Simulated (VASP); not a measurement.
# PbF2 (Fm-3m) in VASP: notebook, part 2 of 2

VASP 6.6.1. Earlier steps stand in the parts before.

## Step 3: Single point, r2SCAN (15.91 Å³/atom)

This run uses another cell than the first one, of 15.91 Å³/atom.

Contents of POSCAR:

```
PbF2
1.0
    0.0000000000      2.8793416595      2.8793416595
    2.8793416595      0.0000000000      2.8793416595
    2.8793416595      2.8793416595      0.0000000000
Pb F
1 2
Direct
    0.0000000000      0.0000000000      0.0000000000
    0.2500000000      0.2500000000      0.2500000000
    0.7500000000      0.7500000000      0.7500000000
```

Contents of INCAR.step1:

```
SYSTEM = PbF2
PREC = Accurate ; ENCUT = 660
ISMEAR = 0 ; SIGMA = 0.05
LREAL = .FALSE. ; LASPH = .TRUE.
NELM = 120 ; NBANDS = 21
GGA = PE ; ALGO = Normal
EDIFF = 1E-5 ; LWAVE = .TRUE.
LCHARG = .FALSE. ; GGA_COMPAT = .FALSE.
```

Contents of INCAR.step2:

```
SYSTEM = PbF2
PREC = Accurate ; ENCUT = 660
EDIFF = 1E-6 ; ISMEAR = 0
SIGMA = 0.05 ; LREAL = .FALSE.
LASPH = .TRUE. ; NELM = 120
ALGO = Normal ; ISIF = 2
LWAVE = .FALSE. ; LCHARG = .FALSE.
METAGGA = R2SCAN ; LMIXTAU = .TRUE.
NBANDS = 21 ; ISTART = 1
GGA_COMPAT = .FALSE.
```

Contents of KPOINTS:

```
regular mesh
0
G
  6 6 6
  0 0 0
```

Potentials or basis: VASP PAW PBE potentials, release 64 (Pb_d, F).

Launch:

```console
cat potpaw_PBE.64/Pb_d/POTCAR potpaw_PBE.64/F/POTCAR > POTCAR
cp INCAR.step1 INCAR
mpirun -np 1 vasp_std > vasp.out
cp INCAR.step2 INCAR
mpirun -np 1 vasp_std > vasp.out
```

OUTCAR:

```text
SYSTEM = PbF2
   PREC = Accurate
   ENCUT = 660
   EDIFF = 1E-6
   ISMEAR = 0
   LREAL = .FALSE.
   LASPH = .TRUE.
   NELM = 120
   ISIF = 2
   METAGGA = R2SCAN
   ISTART = 1

 ion  position               nearest neighbor table
   1  0.000  0.000  0.000-   3 2.49   3 2.49   3 2.49   2 2.49   3 2.49   2 2.49   2 2.49   2 2.49

   2  0.250  0.250  0.250-   1 2.49   1 2.49   1 2.49   1 2.49
   3  0.750  0.750  0.750-   1 2.49   1 2.49   1 2.49   1 2.49

  LATTYP: Found a face centered cubic cell.
 ALAT       =     5.7586833190

  Lattice vectors:

 A1 = (   0.0000000000,   2.8793416595,   2.8793416595)
 A2 = (   2.8793416595,   0.0000000000,   2.8793416595)
 A3 = (   2.8793416595,   2.8793416595,   0.0000000000)

Analysis of symmetry for initial positions (statically):
=====================================================================
 Subroutine PRICEL returns:
 Original cell was already a primitive cell.

 Routine SETGRP: Setting up the symmetry group for a
 face centered cubic supercell.

 Subroutine GETGRP returns: Found 48 space group operations
 (whereof 48 operations were pure point group operations)
 out of a pool of 48 trial point group operations.

The static configuration has the point symmetry O_h .

Analysis of symmetry for dynamics (positions and initial velocities):
=====================================================================
 Subroutine PRICEL returns:
 Original cell was already a primitive cell.

 Routine SETGRP: Setting up the symmetry group for a
 face centered cubic supercell.

 Subroutine GETGRP returns: Found 48 space group operations
 (whereof 48 operations were pure point group operations)
 out of a pool of 48 trial point group operations.

The dynamic configuration has the point symmetry O_h .

 Subroutine INISYM returns: Found 48 space group operations
 (whereof 48 operations are pure point group operations),
 and found     1 'primitive' translations

----------------------------------------------------------------------------------------

                                     Primitive cell

  volume of cell :      47.7430

  direct lattice vectors                    reciprocal lattice vectors
     0.000000000  2.879341660  2.879341660    -0.173650806  0.173650806  0.173650806
     2.879341660  0.000000000  2.879341660     0.173650806 -0.173650806  0.173650806
     2.879341660  2.879341660  0.000000000     0.173650806  0.173650806 -0.173650806

  length of vectors
     4.072004026  4.072004026  4.072004026     0.300772019  0.300772019  0.300772019

  position of ions in fractional coordinates (direct lattice)
     0.000000000  0.000000000  0.000000000
     0.250000000  0.250000000  0.250000000
     0.750000000  0.750000000  0.750000000

  ion indices of the primitive-cell ions
   primitive index   ion index
                 1           1
                 2           2
                 3           3

----------------------------------------------------------------------------------------

 KPOINTS: regular mesh

Automatic generation of k-mesh.
 Grid dimensions read from file:
 generate k-points for:    6    6    6

 Generating k-lattice:

  Cartesian coordinates                     Fractional coordinates (reciprocal lattice)
    -0.028941801  0.028941801  0.028941801     0.166666667  0.000000000  0.000000000
     0.028941801 -0.028941801  0.028941801     0.000000000  0.166666667  0.000000000
     0.028941801  0.028941801 -0.028941801     0.000000000  0.000000000  0.166666667

  Length of vectors
     0.050128670  0.050128670  0.050128670

  Shift w.r.t. Gamma in fractional coordinates (k-lattice)
     0.000000000  0.000000000  0.000000000

 Subroutine IBZKPT returns following result:
 ===========================================

 Found     16 irreducible k-points:

 Following reciprocal coordinates:
            Coordinates               Weight
  0.000000  0.000000  0.000000      1.000000
  0.166667  0.000000  0.000000      8.000000
  0.333333  0.000000  0.000000      8.000000
  0.500000  0.000000  0.000000      4.000000
  0.166667  0.166667  0.000000      6.000000
  0.333333  0.166667  0.000000     24.000000
[... 8 lines left out ...]
 -0.333333  0.333333  0.166667     24.000000
 -0.333333  0.500000  0.166667     12.000000
   k-points           NKPTS =     16   k-points in BZ     NKDIM =     16   number of bands    NBANDS=     21
   number of dos      NEDOS =    301   number of ions     NIONS =      3
   total plane-waves  NPLWV =  46656
   dimension x,y,z NGX =    36 NGY =   36 NGZ =   36
   dimension x,y,z NGXF=    72 NGYF=   72 NGZF=   72
   ions per type =               1   2
   NGX,Y,Z   is equivalent  to a cutoff of  14.70, 14.70, 14.70 a.u.
   NGXF,Y,Z  is equivalent  to a cutoff of  29.40, 29.40, 29.40 a.u.
 SYSTEM =  PbF2
   PREC   = accura    normal or accurate (medium, high low for compatibility)
   ISTART =      1    job   : 0-new  1-cont  2-samecut
   ICHARG =      0    charge: 1-file 2-atom 10-const
   ISPIN  =      1    spin polarized calculation?
   LNONCOLLINEAR =      F non collinear calculations
   LSORBIT =      F    spin-orbit coupling
   LASPH  =      T    aspherical Exc in radial PAW
   ENCUT  =  660.0 eV  48.51 Ry    6.96 a.u.   8.53  8.53  8.53*2*pi/ulx,y,z
   NELM   =    120;   NELMIN=  2; NELMDL=  0     # of ELM steps
   EDIFF  = 0.1E-05   stopping-criterion for ELM
   LREAL  =      F    real-space projection
   EDIFFG = 0.1E-04   stopping-criterion for IOM
   NSW    =      0    number of steps for IOM
   IBRION =     -1    ionic relax: 0-MD 1-quasi-New 2-CG
   NFREE  =      0    steps in history (QN), initial steepest desc. (CG)
   ISIF   =      2    stress and relaxation
   ISYM   =      2    0-nonsym 1-usesym 2-fastsym
   POTIM  = 0.5000    time-step for ionic-motion
   TEBEG  =    0.0;   TEEND  =   0.0 temperature during run
   PSTRESS=    0.0 pullay stress
   NELECT =      28.0000    total number of electrons
   NUPDOWN=      -1.0000    fix difference up-down
   EMIN   =  10.00;   EMAX   =-10.00  energy-range for DOS
   EFERMI =   0.00;   METHOD = LEGACY
   ISMEAR =     0;   SIGMA  =   0.05  broadening in eV -4-tet -1-fermi 0-gaus
   EFERMI_NEDOS =   21; number of points for ismear=-14 and -15
   IALGO  =     38    algorithm
   IMIX   =      4    mixing-type and parameters
     AMIX     =   0.40;   BMIX     =  1.00
     AMIX_MAG =   1.60;   BMIX_MAG =  1.00
  volume/ion in A,a.u.               =      15.91       107.40
  Fermi-wavevector in a.u.,A,eV,Ry     =   1.370327  2.589543 25.548978  1.877797
  Thomas-Fermi vector in A             =   2.496123
   LORBIT       =      0    0 simple, 1 ext, 2 COOP (PROOUT), +10 PAW based schemes
   METAGGA = R2SCAN    functional components
   LHFCALC =     F    Hartree Fock is set to
   AEXX    =    0.0000 exact exchange contribution
   IVDW    =     0    specifies the selected vdW correction
   LEPSILON=     F    determine dielectric tensor
   LRPA    =     F    only Hartree local field effects (RPA)
 non-spin polarized calculation
 Gauss-broadening in eV      SIGMA  =   0.05
  energy-cutoff  :      660.00
  volume of cell :       47.74
 maximum number of plane-waves:      1868
 NGX is ok and might be reduce to    36

 number of electron      27.9999996 magnetization

 Free energy of the ion-electron system (eV)
  ---------------------------------------------------
  ext. energy  EPLUGINS =         0.00000000
  ---------------------------------------------------
  free energy    TOTEN  =       -70.06892186 eV

  energy without entropy =      -70.06892186  energy(sigma->0) =      -70.06892186

 E-fermi :   2.8948     XC(G=0): -10.4840

 val. band max:        2.6439132684   @ k =  -0.3333   0.5000   0.1667
 cond. band min:       7.5666718391   @ k =   0.5000   0.5000   0.0000
 fundamental gap:      4.9227585707
 Fermi energy:         2.8948102015

 k-point     1 :       0.0000    0.0000    0.0000
  band No.  band energies     occupation
      1     -20.5169      2.00000
      2     -19.7663      2.00000
      3     -12.3693      2.00000
      4     -12.3693      2.00000
      5     -12.3693      2.00000
      6     -12.2726      2.00000
[... 358 lines left out ...]
      5     -12.2403      2.00000
      6     -12.1961      2.00000
[... 13 lines left out ...]
     20      19.2465      0.00000
     21      20.2978      0.00000

------------------------ aborting loop because EDIFF is reached ----------------------------------------

  FORCE on cell =-STRESS in cart. coord.  units (eV):
  Direction    XX          YY          ZZ          XY          YZ          ZX
  --------------------------------------------------------------------------------------
  -------------------------------------------------------------------------------------
  Total        2.3129276      2.3129276      2.3129276     -0.0000000      0.0000000      0.0000000
  in kB       77.6181031     77.6181031     77.6181031     -0.0000000      0.0000000      0.0000000
  external PRESSURE =      77.6181031 kB  Pullay stress =       0.0000000 kB

 VOLUME and BASIS-vectors are now :
 -----------------------------------------------------------------------------
  energy-cutoff  :      660.00
  volume of cell :       47.74
      direct lattice vectors                 reciprocal lattice vectors
     0.000000000  2.879341660  2.879341660    -0.173650806  0.173650806  0.173650806
     2.879341660  0.000000000  2.879341660     0.173650806 -0.173650806  0.173650806
     2.879341660  2.879341660  0.000000000     0.173650806  0.173650806 -0.173650806

 POSITION                                       TOTAL-FORCE (eV/Angst)
 -----------------------------------------------------------------------------------
      0.00000      0.00000      0.00000         0.000000     -0.000000      0.000000
      1.43967      1.43967      1.43967         0.000000      0.000000      0.000000
      4.31901      4.31901      4.31901        -0.000000     -0.000000     -0.000000
 -----------------------------------------------------------------------------------
    total drift:                                0.000000      0.000000      0.000000

  FREE ENERGIE OF THE ION-ELECTRON SYSTEM (eV)
  ---------------------------------------------------
  free  energy   TOTEN  =       -70.0689218640 eV

  energy  without entropy=      -70.0689218640  energy(sigma->0) =      -70.06892186
```

It took 86 s on 1 thread of Intel Xeon 8481C, shared host; peak memory 0.22 GiB.

What came out:

```
Free energy            : -70.0689 eV
Pressure               : 7.8 GPa
Band gap on the k mesh : 4.92 eV (least direct gap 5.04 eV)
```

Levels at points of the mesh, in eV from the valence-band top:
| k point | band 10 | band 11 | band 12 | band 13 | band 14 | band 15 | band 16 | band 17 | band 18 | band 19 |
| --- | --- | --- | --- | --- | --- | --- | --- | --- | --- | --- |
| (0.00, 0.00, 0.00) | -3.26 | -3.26 | -2.74 | -2.74 | -2.74 | 7.37 | 7.37 | 7.37 | 10.87 | 16.11 |
| (0.50, 0.00, 0.00) | -3.52 | -3.52 | -2.91 | -2.91 | -0.08 | 5.33 | 8.52 | 8.52 | 13.62 | 14.49 |
| (0.50, 0.50, 0.00) | -4.50 | -2.28 | -2.25 | -2.25 | -0.12 | 4.92 | 8.78 | 8.78 | 8.85 | 15.42 |

Caveat: the cell stands under pressure; the PAW data sets were made with another functional, which shifts forces and pressure a little; spin-orbit coupling is left out, which moves the levels of the heavy elements. r2SCAN opens gaps a little over a GGA but as a rule still falls short of measured ones.
